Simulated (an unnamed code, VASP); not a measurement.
## Cu3Au: VASP beside the unnamed code

```
Cu Au
1.0
     3.77991    0.00000    0.00000
     0.00000    3.77991    0.00000
     0.00000    0.00000    3.77991
Cu Au
3 1
Direct
  0.00000 0.50000 0.50000
  0.50000 0.50000 0.00000
  0.50000 0.00000 0.50000
  0.00000 0.00000 0.00000
```

Alike in both runs: functional PBE; k mesh 6 × 6 × 6; occupations gaussian, width 0.1 eV; no spin polarisation.

The unnamed code relaxed the structure, and its values are those at the end. VASP's run is a single point on that final structure, the one shown.

```csv
,VASP,unnamed code
version,VASP 6.6.1,unnamed code
potentials or method,"VASP PAW PBE potentials, release 64 (Cu, Au)","scalar-relativistic, plane waves, PAW"
plane-wave cutoff (eV),600,420
valence electrons in the cell,44,76
```

VASP gave:

- gap on the k mesh at the Fermi level (eV): none
- pressure (GPa): 0.3

Question: Estimate the unnamed code's values.

Answer: gap on the k mesh at the Fermi level (eV): none; pressure (GPa): 0.0.

A gap of «none» marks a metal or a gap that the smearing closes. VASP's potentials hold 44 valence electrons a cell and the unnamed code's 76, so a difference there can come from the potentials and not from the codes.

Spin-orbit coupling is off throughout.

Time and hardware:

- unnamed code: 12 s of wall time on 1 thread of an Arm Neoverse V1, started by `dft run input.yaml --threads 1 --pin off --max-ram 2560MiB --backend cpu --events-out ev --progress --plain --runs-dir out`.

Each run was timed once on a shared host, so it is rough. The unnamed code's time covers its whole relaxation, of 4 steps. The unnamed code was a development build. These times show the scale of the cost.
